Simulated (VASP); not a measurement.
# Ge2Sb2Te (I4/mmm) in VASP: further runs

The runs below take Ge2Sb2Te through single point, with PBE.

All numbers are computed with VASP 6.6.1; they aren't measurements. Logs are shortened: lines on timing, memory, paths and dates and some standing lists are left out, and cuts for length are marked.

**1. The cell of the first run**

The structure is tetragonal, space group I4/mmm (No. 139). The conventional cell has a = 4.223 Å, b = 4.223 Å, c = 15.119 Å, α = 90.00°, β = 90.00°, γ = 90.00°. Ge (site symmetry 4mm) has 1 Ge at 2.70 Å and 4 Sb at 3.22 Å and 4 Te at 3.28 Å within 3.6 Å. Sb (site symmetry -4m2) has 4 Sb at 2.99 Å and 4 Ge at 3.22 Å within 3.9 Å. Te (site symmetry 4/mmm) has 8 Ge at 3.28 Å and 4 Te at 4.22 Å and 8 Sb at 4.33 Å within 4.4 Å.

The cell was generated, and may not be a known phase.

**2. Single point, PBE**

File INCAR:

```
SYSTEM = Ge2Sb2Te
ALGO     = Normal         ! electronic algorithm
EDIFF    = 1E-7           ! SCF threshold, eV
ENCUT    = 520            ! plane-wave cutoff, eV
GGA      = PE             ! functional
ISIF     = 2              ! what is computed and relaxed
ISMEAR   = 0              ! smearing method
LASPH    = .TRUE.         ! aspherical terms in the spheres
LCHARG   = .FALSE.        ! write CHGCAR
LREAL    = .FALSE.        ! projectors in reciprocal space
LWAVE    = .FALSE.        ! write WAVECAR
NBANDS   = 30             ! bands
NELM     = 60             ! most SCF steps
PREC     = Accurate       ! precision mode
SIGMA    = 0.1            ! smearing width, eV
```

File KPOINTS:

```
k-points
0
G
  6 6 6
  0 0 0
```

File POSCAR:

```
Ge2Sb2Te
1.0
   -2.1116277604      2.1116277604      7.5593404793
    2.1116277604     -2.1116277604      7.5593404793
    2.1116277604      2.1116277604     -7.5593404793
Ge Sb Te
2 2 1
Direct
    0.5893813786      0.5893813786      0.0000000000
    0.4106186214      0.4106186214      0.0000000000
    0.2500000000      0.7500000000      0.5000000000
    0.7500000000      0.2500000000      0.5000000000
    0.0000000000      0.0000000000      0.0000000000
```

Potentials or basis: VASP PAW PBE potentials, release 64 (Ge_d, Sb, Te).

On the command line:

```bash
> cat potpaw_PBE.64/Ge_d/POTCAR potpaw_PBE.64/Sb/POTCAR potpaw_PBE.64/Te/POTCAR > POTCAR
> mpirun -np 1 vasp_std > vasp.out
```

OUTCAR:

```text
SYSTEM = Ge2Sb2Te
   EDIFF = 1E-7
   ENCUT = 520
   GGA = PE
   ISIF = 2
   ISMEAR = 0
   LASPH = .TRUE.
   LREAL = .FALSE.
   NELM = 60
   PREC = Accurate

 ion  position               nearest neighbor table
   1  0.589  0.589  0.000-   2 2.70   4 3.22   3 3.22   3 3.22   4 3.22   5 3.28   5 3.28   5 3.28
                             5 3.28
   2  0.411  0.411  0.000-   1 2.70   3 3.22   4 3.22   3 3.22   4 3.22   5 3.28   5 3.28   5 3.28
                             5 3.28
   3  0.250  0.750  0.500-   4 2.99   4 2.99   4 2.99   4 2.99   2 3.22   1 3.22   1 3.22   2 3.22

   4  0.750  0.250  0.500-   3 2.99   3 2.99   3 2.99   3 2.99   2 3.22   1 3.22   1 3.22   2 3.22

   5  0.000  0.000  0.000-   1 3.28   1 3.28   1 3.28   2 3.28   1 3.28   2 3.28   2 3.28   2 3.28

  LATTYP: Found a body centered tetragonal cell.
 ALAT       =     4.2232555208
 C/A-ratio  =     3.5798641319

  Lattice vectors:

 A1 = (  -2.1116277604,   2.1116277604,   7.5593404793)
 A2 = (   2.1116277604,  -2.1116277604,   7.5593404793)
 A3 = (   2.1116277604,   2.1116277604,  -7.5593404793)

Analysis of symmetry for initial positions (statically):
=====================================================================
 Subroutine PRICEL returns:
 Original cell was already a primitive cell.

 Routine SETGRP: Setting up the symmetry group for a
 body centered tetragonal supercell.

 Subroutine GETGRP returns: Found 16 space group operations
 (whereof 16 operations were pure point group operations)
 out of a pool of 16 trial point group operations.

The static configuration has the point symmetry D_4h.

Analysis of symmetry for dynamics (positions and initial velocities):
=====================================================================
 Subroutine PRICEL returns:
 Original cell was already a primitive cell.

 Routine SETGRP: Setting up the symmetry group for a
 body centered tetragonal supercell.

 Subroutine GETGRP returns: Found 16 space group operations
 (whereof 16 operations were pure point group operations)
 out of a pool of 16 trial point group operations.

The dynamic configuration has the point symmetry D_4h.

 Subroutine INISYM returns: Found 16 space group operations
 (whereof 16 operations are pure point group operations),
 and found     1 'primitive' translations

----------------------------------------------------------------------------------------

                                     Primitive cell

  volume of cell :     134.8275

  direct lattice vectors                    reciprocal lattice vectors
    -2.111627760  2.111627760  7.559340479     0.000000000  0.236784157  0.066143336
     2.111627760 -2.111627760  7.559340479     0.236784157  0.000000000  0.066143336
     2.111627760  2.111627760 -7.559340479     0.236784157  0.236784157  0.000000000

  length of vectors
     8.127827021  8.127827021  8.127827021     0.245848893  0.245848893  0.334863367

  position of ions in fractional coordinates (direct lattice)
     0.589381379  0.589381379  0.000000000
     0.410618621  0.410618621  0.000000000
     0.250000000  0.750000000  0.500000000
     0.750000000  0.250000000  0.500000000
     0.000000000  0.000000000  0.000000000

  ion indices of the primitive-cell ions
   primitive index   ion index
                 1           1
                 2           2
                 3           3
                 4           4
                 5           5

----------------------------------------------------------------------------------------

 KPOINTS: k-points

Automatic generation of k-mesh.
 Grid dimensions read from file:
 generate k-points for:    6    6    6

 Generating k-lattice:

  Cartesian coordinates                     Fractional coordinates (reciprocal lattice)
     0.000000000  0.039464026  0.011023889     0.166666667 -0.000000000  0.000000000
     0.039464026  0.000000000  0.011023889    -0.000000000  0.166666667  0.000000000
     0.039464026  0.039464026  0.000000000     0.000000000  0.000000000  0.166666667

  Length of vectors
     0.040974815  0.040974815  0.055810561

  Shift w.r.t. Gamma in fractional coordinates (k-lattice)
     0.000000000  0.000000000  0.000000000

 Subroutine IBZKPT returns following result:
 ===========================================

 Found     30 irreducible k-points:

 Following reciprocal coordinates:
            Coordinates               Weight
  0.000000  0.000000  0.000000      1.000000
  0.166667  0.000000 -0.000000      8.000000
  0.333333  0.000000 -0.000000      8.000000
  0.500000  0.000000 -0.000000      4.000000
  0.166667  0.166667 -0.000000      8.000000
  0.333333  0.166667 -0.000000     16.000000
[... 16 lines left out ...]
 -0.333333 -0.333333  0.166667      8.000000
 -0.166667 -0.333333  0.166667      8.000000
 [... further k-points ...]
   k-points           NKPTS =     30   k-points in BZ     NKDIM =     30   number of bands    NBANDS=     30
   number of dos      NEDOS =    301   number of ions     NIONS =      5
   total plane-waves  NPLWV = 216000
   dimension x,y,z NGX =    60 NGY =   60 NGZ =   60
   dimension x,y,z NGXF=   120 NGYF=  120 NGZF=  120
   ions per type =               2   2   1
   NGX,Y,Z   is equivalent  to a cutoff of  12.27, 12.27, 12.27 a.u.
   NGXF,Y,Z  is equivalent  to a cutoff of  24.54, 24.54, 24.54 a.u.
 SYSTEM =  Ge2Sb2Te
   PREC   = accura    normal or accurate (medium, high low for compatibility)
   ISTART =      0    job   : 0-new  1-cont  2-samecut
   ICHARG =      2    charge: 1-file 2-atom 10-const
   ISPIN  =      1    spin polarized calculation?
   LNONCOLLINEAR =      F non collinear calculations
   LSORBIT =      F    spin-orbit coupling
   LASPH  =      T    aspherical Exc in radial PAW
   ENCUT  =  520.0 eV  38.22 Ry    6.18 a.u.  15.11 15.11 15.11*2*pi/ulx,y,z
   NELM   =     60;   NELMIN=  2; NELMDL= -5     # of ELM steps
   EDIFF  = 0.1E-06   stopping-criterion for ELM
   LREAL  =      F    real-space projection
   EDIFFG = 0.1E-05   stopping-criterion for IOM
   NSW    =      0    number of steps for IOM
   IBRION =     -1    ionic relax: 0-MD 1-quasi-New 2-CG
   NFREE  =      0    steps in history (QN), initial steepest desc. (CG)
   ISIF   =      2    stress and relaxation
   ISYM   =      2    0-nonsym 1-usesym 2-fastsym
   POTIM  = 0.5000    time-step for ionic-motion
   TEBEG  =    0.0;   TEEND  =   0.0 temperature during run
   PSTRESS=    0.0 pullay stress
   NELECT =      44.0000    total number of electrons
   NUPDOWN=      -1.0000    fix difference up-down
   EMIN   =  10.00;   EMAX   =-10.00  energy-range for DOS
   EFERMI =   0.00;   METHOD = LEGACY
   ISMEAR =     0;   SIGMA  =   0.10  broadening in eV -4-tet -1-fermi 0-gaus
   EFERMI_NEDOS =   21; number of points for ismear=-14 and -15
   IALGO  =     38    algorithm
   IMIX   =      4    mixing-type and parameters
     AMIX     =   0.40;   BMIX     =  1.00
     AMIX_MAG =   1.60;   BMIX_MAG =  1.00
  volume/ion in A,a.u.               =      26.97       181.97
  Fermi-wavevector in a.u.,A,eV,Ry     =   1.127110  2.129928 17.284518  1.270376
  Thomas-Fermi vector in A             =   2.263794
   LORBIT       =      0    0 simple, 1 ext, 2 COOP (PROOUT), +10 PAW based schemes
   GGA     = PE    functional components
   LHFCALC =     F    Hartree Fock is set to
   AEXX    =    0.0000 exact exchange contribution
   IVDW    =     0    specifies the selected vdW correction
   LEPSILON=     F    determine dielectric tensor
   LRPA    =     F    only Hartree local field effects (RPA)
 non-spin polarized calculation
 Gauss-broadening in eV      SIGMA  =   0.10
  energy-cutoff  :      520.00
  volume of cell :      134.83
 maximum number of plane-waves:      3652
   NGX = 31   NGY = 31   NGZ = 31

 number of electron      44.0000013 magnetization

 Free energy of the ion-electron system (eV)
  ---------------------------------------------------
  ext. energy  EPLUGINS =         0.00000000
  ---------------------------------------------------
  free energy    TOTEN  =       -19.26620259 eV

  energy without entropy =      -19.25812204  energy(sigma->0) =      -19.26216231

 E-fermi :   6.4507     XC(G=0):  -9.9046

 val. band max:        6.3892284737   @ k =   0.1667   0.1667   0.1667
 cond. band min:       6.4559670828   @ k =  -0.1667   0.5000   0.1667
 fundamental gap:      0.0667386091
 Fermi energy:         6.4506540108

 k-point     1 :       0.0000    0.0000    0.0000
  band No.  band energies     occupation
      1     -18.5578      2.00000
      2     -18.5422      2.00000
      3     -18.5389      2.00000
      4     -18.5377      2.00000
      5     -18.5345      2.00000
      6     -18.5269      2.00000
[... 22 lines left out ...]
     29      11.0834      0.00000
     30      11.3887      0.00000

 k-point     2 :       0.1667    0.0000   -0.0000
  band No.  band energies     occupation
      1     -18.5576      2.00000
      2     -18.5417      2.00000
      3     -18.5392      2.00000
      4     -18.5372      2.00000
      5     -18.5346      2.00000
      6     -18.5272      2.00000
[... 22 lines left out ...]
     29      10.1349      0.00000
     30      10.5150      0.00000

 k-point     3 :       0.3333    0.0000   -0.0000
  band No.  band energies     occupation
      1     -18.5573      2.00000
      2     -18.5406      2.00000
      3     -18.5396      2.00000
      4     -18.5363      2.00000
      5     -18.5349      2.00000
      6     -18.5279      2.00000
[... 22 lines left out ...]
     29      10.0260      0.00000
     30      11.2328      0.00000

 k-point     4 :       0.5000    0.0000   -0.0000
  band No.  band energies     occupation
      1     -18.5571      2.00000
      2     -18.5401      2.00000
      3     -18.5399      2.00000
      4     -18.5358      2.00000
      5     -18.5351      2.00000
      6     -18.5283      2.00000
[... 616 lines left out ...]
     29      10.2473      0.00000
     30      11.5343      0.00000

 k-point    23 :      -0.3333   -0.3333    0.1667
  band No.  band energies     occupation
      1     -18.5574      2.00000
      2     -18.5412      2.00000
      3     -18.5394      2.00000
      4     -18.5367      2.00000
      5     -18.5348      2.00000
      6     -18.5272      2.00000
[... 22 lines left out ...]
     29      10.5060      0.00000
     30      11.6659      0.00000

 k-point    24 :      -0.1667   -0.3333    0.1667
  band No.  band energies     occupation
      1     -18.5575      2.00000
      2     -18.5417      2.00000
      3     -18.5391      2.00000
      4     -18.5372      2.00000
      5     -18.5346      2.00000
      6     -18.5273      2.00000
[... 22 lines left out ...]
     29       9.9954      0.00000
     30      10.5301      0.00000

 [... further k-points ...]
[... 5 lines left out ...]
  --------------------------------------------------------------------------------------
  -------------------------------------------------------------------------------------
  Total        0.0003535      0.0003535     -0.0326414      0.0000000      0.0000000     -0.0000000
  in kB        0.0042004      0.0042004     -0.3878836      0.0000000      0.0000000     -0.0000000
  external PRESSURE =      -0.1264943 kB  Pullay stress =       0.0000000 kB

 VOLUME and BASIS-vectors are now :
 -----------------------------------------------------------------------------
  energy-cutoff  :      520.00
  volume of cell :      134.83
      direct lattice vectors                 reciprocal lattice vectors
    -2.111627760  2.111627760  7.559340479     0.000000000  0.236784157  0.066143336
     2.111627760 -2.111627760  7.559340479     0.236784157  0.000000000  0.066143336
     2.111627760  2.111627760 -7.559340479     0.236784157  0.236784157  0.000000000

 POSITION                                       TOTAL-FORCE (eV/Angst)
 -----------------------------------------------------------------------------------
      0.00000      0.00000      8.91067        -0.000000     -0.000000      0.006501
      0.00000      0.00000      6.20801         0.000000      0.000000     -0.006501
      2.11163      0.00000      3.77967         0.000000      0.000000      0.000000
      0.00000      2.11163      3.77967         0.000000      0.000000     -0.000000
      0.00000      0.00000      0.00000         0.000000      0.000000      0.000000
 -----------------------------------------------------------------------------------
    total drift:                                0.000000     -0.000000     -0.000000

  FREE ENERGIE OF THE ION-ELECTRON SYSTEM (eV)
  ---------------------------------------------------
  free  energy   TOTEN  =       -19.2662025874 eV

  energy  without entropy=      -19.2581220359  energy(sigma->0) =      -19.26216231
```

Run time: 6.6 min. Hardware: 1 thread of AMD EPYC 7R43 (Zen 3), shared host; peak memory 0.48 GiB.

Results:

| Property | Result |
| --- | --- |
| Free energy | -19.2662 eV |
| Pressure | 0.0 GPa |
| Largest force | 0.007 eV/Å |
| Band gap on the k mesh | zero (bands 22 and 23 overlap by 1.72 eV) |

Forces in eV/Å, atoms in the order of the input:
```
Ge   0.000  0.000  0.007
Ge   0.000  0.000 -0.007
Sb   0.000  0.000  0.000
Sb   0.000  0.000  0.000
Te   0.000  0.000  0.000
```

Levels at points of the mesh, in eV from the Fermi level:
```tsv
k point	band 19	band 20	band 21	band 22	band 23	band 24	band 25	band 26
(0.00, 0.00, 0.00)	-2.43	-1.64	-1.06	-0.63	0.96	2.18	2.18	2.56
(0.50, 0.00, 0.00)	-1.22	-1.15	-0.70	-0.54	0.03	0.40	0.70	1.21
(0.50, 0.50, 0.00)	-4.30	-2.73	-1.51	-0.95	-0.65	0.12	3.16	3.42
(0.50, 0.50, 0.50)	-1.93	-1.93	-0.90	0.98	0.98	1.13	1.19	3.47
```

Caveat: spin-orbit coupling is left out, which moves the levels of the heavy elements.

**3. Single point, PBE**

This run uses another cell than the first one, of 25.26 Å³/atom.

File INCAR:

```
ALGO = Normal ; EDIFF = 1E-6
ENCUT = 520 ; GGA = PE
ISIF = 2 ; ISMEAR = 0
LASPH = T ; LCHARG = T
LELF = T ; LREAL = F
LVHAR = T ; LWAVE = F
NBANDS = 30 ; NELM = 80
PREC = Accurate ; SIGMA = 0.1
```

File KPOINTS:

```
k-points
0
Gamma
  6 6 6
```

File POSCAR:

```
Ge2Sb2Te
1.0
   -2.2544669400      2.2544669400      6.2134006500
    2.2544669400     -2.2544669400      6.2134006500
    2.2544669400      2.2544669400     -6.2134006500
Ge Sb Te
2 2 1
Direct
    0.6431397800      0.6431397800      0.0000000000
    0.3568602200      0.3568602200      0.0000000000
    0.2500000000      0.7500000000      0.5000000000
    0.7500000000      0.2500000000      0.5000000000
    0.0000000000      0.0000000000      0.0000000000
```

Potentials or basis: VASP PAW PBE potentials, release 64 (Ge_d, Sb, Te).

On the command line:

```bash
> cat potpaw_PBE.64/Ge_d/POTCAR potpaw_PBE.64/Sb/POTCAR potpaw_PBE.64/Te/POTCAR > POTCAR
> mpirun -np 1 vasp_std > vasp.out
```

Wall time 4 min (1 thread of AMD EPYC 7R43 (Zen 3), shared host); peak memory 0.41 GiB.

It converged, with:

* Free energy: -17.0337 eV
* Pressure: 12.8 GPa
* Largest force: 3.241 eV/Å
* Band gap on the k mesh: zero (bands 22 and 23 overlap by 0.55 eV)

Forces on the atoms (eV/Å):
```
Ge   0.000  0.000 -3.241
Ge   0.000  0.000  3.241
Sb   0.000  0.000  0.000
Sb   0.000  0.000  0.000
Te   0.000  0.000  0.000
```

Stress tensor (GPa, compression positive):
```
15.63  0.00  0.00
 0.00 15.63  0.00
 0.00  0.00  7.25
```

Levels at points of the mesh, in eV from the Fermi level:
```tsv
k point	band 19	band 20	band 21	band 22	band 23	band 24	band 25	band 26
(0.00, 0.00, 0.00)	-1.75	-1.75	-0.18	0.15	0.15	1.88	2.21	2.27
(0.50, 0.00, 0.00)	-2.53	-2.07	-0.32	-0.32	0.07	0.89	2.65	3.78
(0.50, 0.50, 0.00)	-3.08	-1.91	-0.32	-0.01	2.49	3.43	3.98	3.99
(0.50, 0.50, 0.50)	-1.02	-0.90	-0.90	-0.34	-0.29	-0.29	0.10	3.31
```

Caveat: the stress differs along the axes, from 7 to 16 GPa; spin-orbit coupling is left out, which moves the levels of the heavy elements; forces of over 1 eV/Å act on the atoms, so gaps and moduli don't describe the material at rest.

(Continued in part 2 of 2.)

The gap in the log of VASP goes by the Fermi energy; the results here count the filled bands.